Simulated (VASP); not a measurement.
# KCdF3 (Pm-3m) in VASP: relaxation of cell and atoms with LDA

Aim: the relaxation of cell and atoms of KCdF3 with LDA.

All numbers are computed with VASP 6.6.1; they aren't measurements. Logs are shortened: lines on timing, memory, paths and dates and some standing lists are left out, and cuts for length are marked.

## 1. The cell of the first run

It takes space group Pm-3m (No. 221, cubic). The conventional cell has a = 4.382 Å, b = 4.382 Å, c = 4.382 Å, α = 90.00°, β = 90.00°, γ = 90.00°. K (site symmetry m-3m) has 12 F at 3.10 Å and 8 Cd at 3.80 Å within 4.1 Å. Within 2.9 Å of Cd (site symmetry m-3m) lie 6 F at 2.19 Å. Within 2.9 Å of F (site symmetry 4/mmm) lie 2 Cd at 2.19 Å.

## 2. Relaxation of cell and atoms, LDA

Contents of INCAR:

```
SYSTEM = KCdF3
  PREC = Accurate
  ENCUT = 600
  EDIFF = 1E-7
  ISMEAR = 0
  SIGMA = 0.01
  LREAL = .False.
  LASPH = .True.
  NELM = 120
  ALGO = Normal
  ISIF = 3
  LWAVE = .False.
  LCHARG = .False.
  GGA = CA
  IBRION = 2
  NSW = 80
  EDIFFG = -0.03
  GGA_COMPAT = .False.
  NELMIN = 4
```

Contents of KPOINTS:

```
Automatic mesh
0
Gamma
  4 4 4
  0 0 0
```

Contents of POSCAR:

```
KCdF3
1.0
    4.3820890000      0.0000000000      0.0000000000
    0.0000000000      4.3820890000      0.0000000000
    0.0000000000      0.0000000000      4.3820890000
K Cd F
1 1 3
Direct
    0.0000000000      0.0000000000      0.0000000000
    0.5000000000      0.5000000000      0.5000000000
    0.0000000000      0.5000000000      0.5000000000
    0.5000000000      0.0000000000      0.5000000000
    0.5000000000      0.5000000000      0.0000000000
```

Potentials or basis: VASP PAW LDA potentials, release 64 (K_sv, Cd, F).

Command:

```
$ cat potpaw_LDA.64/K_sv/POTCAR potpaw_LDA.64/Cd/POTCAR potpaw_LDA.64/F/POTCAR > POTCAR
$ mpirun -np 1 vasp_std > vasp.out
```

OUTCAR:

```text
SYSTEM = KCdF3
   PREC = Accurate
   ENCUT = 600
   EDIFF = 1E-7
   ISMEAR = 0
   LREAL = .False.
   LASPH = .True.
   NELM = 120
   ISIF = 3
   GGA = CA
   IBRION = 2
   NSW = 80
   EDIFFG = -0.03
   NELMIN = 4

 ion  position               nearest neighbor table
   1  0.000  0.000  0.000-   2 3.80   2 3.80   2 3.80   2 3.80   2 3.80   2 3.80   2 3.80   2 3.80

   2  0.500  0.500  0.500-   3 2.19   4 2.19   5 2.19   5 2.19   4 2.19   3 2.19   1 3.80   1 3.80
                             1 3.80   1 3.80   1 3.80   1 3.80   1 3.80   1 3.80
   3  0.000  0.500  0.500-   2 2.19   2 2.19
   4  0.500  0.000  0.500-   2 2.19   2 2.19
   5  0.500  0.500  0.000-   2 2.19   2 2.19

  LATTYP: Found a simple cubic cell.
 ALAT       =     4.3820890000

  Lattice vectors:

 A1 = (   4.3820890000,   0.0000000000,   0.0000000000)
 A2 = (   0.0000000000,   4.3820890000,   0.0000000000)
 A3 = (   0.0000000000,   0.0000000000,   4.3820890000)

Analysis of symmetry for initial positions (statically):
=====================================================================
 Subroutine PRICEL returns:
 Original cell was already a primitive cell.

 Routine SETGRP: Setting up the symmetry group for a
 simple cubic supercell.

 Subroutine GETGRP returns: Found 48 space group operations
 (whereof 48 operations were pure point group operations)
 out of a pool of 48 trial point group operations.

The static configuration has the point symmetry O_h .

Analysis of symmetry for dynamics (positions and initial velocities):
=====================================================================
 Subroutine PRICEL returns:
 Original cell was already a primitive cell.

 Routine SETGRP: Setting up the symmetry group for a
 simple cubic supercell.

 Subroutine GETGRP returns: Found 48 space group operations
 (whereof 48 operations were pure point group operations)
 out of a pool of 48 trial point group operations.

The dynamic configuration has the point symmetry O_h .
[... 148 lines left out ...]
  Total       -1.5666907     -1.5666907     -1.5666907     -0.0000000     -0.0000000     -0.0000000
  in kB      -29.8297945    -29.8297945    -29.8297945     -0.0000000     -0.0000000     -0.0000000
  external PRESSURE =     -29.8297945 kB  Pullay stress =       0.0000000 kB

 VOLUME and BASIS-vectors are now :
 -----------------------------------------------------------------------------
  energy-cutoff  :      600.00
  volume of cell :       84.15
      direct lattice vectors                 reciprocal lattice vectors
     4.382089000  0.000000000  0.000000000     0.228201664  0.000000000  0.000000000
     0.000000000  4.382089000  0.000000000     0.000000000  0.228201664  0.000000000
     0.000000000  0.000000000  4.382089000     0.000000000  0.000000000  0.228201664

 POSITION                                       TOTAL-FORCE (eV/Angst)
 -----------------------------------------------------------------------------------
      0.00000      0.00000      0.00000         0.000000      0.000000      0.000000
      2.19104      2.19104      2.19104         0.000000      0.000000      0.000000
      0.00000      2.19104      2.19104         0.000000      0.000000      0.000000
      2.19104      0.00000      2.19104         0.000000      0.000000      0.000000
      2.19104      2.19104      0.00000         0.000000      0.000000      0.000000
 -----------------------------------------------------------------------------------
    total drift:                                0.000000      0.000000      0.000000

  FREE ENERGIE OF THE ION-ELECTRON SYSTEM (eV)
  ---------------------------------------------------
  free  energy   TOTEN  =       -21.6610648979 eV

  energy  without entropy=      -21.6610648979  energy(sigma->0) =      -21.66106490

--------------------------------------- Ionic step        2  -------------------------------------------

 number of electron      41.9999972 magnetization

 Free energy of the ion-electron system (eV)
  ---------------------------------------------------
  ext. energy  EPLUGINS =         0.00000000
  ---------------------------------------------------
  free energy    TOTEN  =       -21.69709363 eV

  energy without entropy =      -21.69709363  energy(sigma->0) =      -21.69709363

 E-fermi :  -1.3141     XC(G=0):  -9.9330

 val. band max:       -1.3750039604   @ k =   0.5000   0.5000   0.5000
 cond. band min:       1.4349869588   @ k =   0.0000   0.0000   0.0000
 fundamental gap:      2.8099909192
 Fermi energy:        -1.3141276071

 k-point     1 :       0.0000    0.0000    0.0000
  band No.  band energies     occupation
      1     -28.7397      2.00000
      2     -22.3654      2.00000
      3     -22.0061      2.00000
      4     -22.0061      2.00000
      5     -12.4462      2.00000
      6     -12.4462      2.00000
[... 269 lines left out ...]
     24       5.9932      0.00000
     25       7.5641      0.00000

------------------------ aborting loop because EDIFF is reached ----------------------------------------

  FORCE on cell =-STRESS in cart. coord.  units (eV):
  Direction    XX          YY          ZZ          XY          YZ          ZX
  --------------------------------------------------------------------------------------
  -------------------------------------------------------------------------------------
  Total        0.0317346      0.0317346      0.0317346     -0.0000000     -0.0000000      0.0000000
  in kB        0.6324773      0.6324773      0.6324773     -0.0000000     -0.0000000      0.0000000
  external PRESSURE =       0.6324773 kB  Pullay stress =       0.0000000 kB

 VOLUME and BASIS-vectors are now :
 -----------------------------------------------------------------------------
  energy-cutoff  :      600.00
  volume of cell :       80.39
      direct lattice vectors                 reciprocal lattice vectors
     4.315848189  0.000000000 -0.000000000     0.231704165  0.000000000  0.000000000
    -0.000000000  4.315848189 -0.000000000    -0.000000000  0.231704165  0.000000000
    -0.000000000 -0.000000000  4.315848189     0.000000000  0.000000000  0.231704165

 POSITION                                       TOTAL-FORCE (eV/Angst)
 -----------------------------------------------------------------------------------
      0.00000      0.00000      0.00000         0.000000      0.000000      0.000000
      2.15792      2.15792      2.15792        -0.000000     -0.000000      0.000000
     -0.00000      2.15792      2.15792        -0.000000     -0.000000      0.000000
      2.15792      0.00000      2.15792         0.000000     -0.000000      0.000000
      2.15792      2.15792     -0.00000         0.000000      0.000000      0.000000
 -----------------------------------------------------------------------------------
    total drift:                                0.000000      0.000000      0.000000

  FREE ENERGIE OF THE ION-ELECTRON SYSTEM (eV)
  ---------------------------------------------------
  free  energy   TOTEN  =       -21.6970936259 eV

  energy  without entropy=      -21.6970936259  energy(sigma->0) =      -21.69709363

 reached required accuracy - stopping structural energy minimisation
```

CONTCAR:

```text
KCdF3
   1.00000000000000
     4.3158481887989097    0.0000000000000000   -0.0000000000000000
    -0.0000000000000000    4.3158481887989097   -0.0000000000000000
    -0.0000000000000000   -0.0000000000000000    4.3158481887989097
  K               Cd              F
     1     1     3
Direct
     0.0000000000000000    0.0000000000000000    0.0000000000000000
     0.5000000000000000    0.5000000000000000    0.5000000000000000
     0.0000000000000000    0.5000000000000000    0.5000000000000000
     0.5000000000000000    0.0000000000000000    0.5000000000000000
     0.5000000000000000    0.5000000000000000    0.0000000000000000

  0.00000000E+00  0.00000000E+00  0.00000000E+00
  0.00000000E+00  0.00000000E+00  0.00000000E+00
  0.00000000E+00  0.00000000E+00  0.00000000E+00
  0.00000000E+00  0.00000000E+00  0.00000000E+00
  0.00000000E+00  0.00000000E+00  0.00000000E+00
```

Run time: 35 s. Hardware: 1 thread of Intel Xeon 8481C, shared host; peak memory 0.19 GiB.

What came out:

```
Free energy                           : -21.6971 eV
Relaxed volume                        : 16.08 Å³/atom
Relaxed cell                          : a = 4.316 Å, b = 4.316 Å, c = 4.316 Å, α = 90.00°, β = 90.00°, γ = 90.00°
Space group after relaxing (to 0.1 Å) : Pm-3m (No. 221)
Energy gained by relaxing             : 7.2 meV/atom
Ionic steps                           : 2
Pressure after relaxing               : 0.1 GPa
Band gap on the k mesh                : 2.81 eV (least direct gap 4.89 eV)
```

Step by step:
```
step  energy change (eV)  largest force (eV/Å)  pressure (GPa)  volume (Å³)
   1              0.0000                0.0000           -2.98        84.15
   2             -0.0360                0.0000            0.06        80.39
```

Final structure:
```xyz
5
Lattice="4.3158 0.0000 0.0000 0.0000 4.3158 0.0000 0.0000 0.0000 4.3158" Properties=species:S:1:pos:R:3 pbc="T T T"
K     0.0000    0.0000    0.0000
Cd    2.1579    2.1579    2.1579
F     0.0000    2.1579    2.1579
F     2.1579    0.0000    2.1579
F     2.1579    2.1579    0.0000
```

A k mesh can miss the band edges.
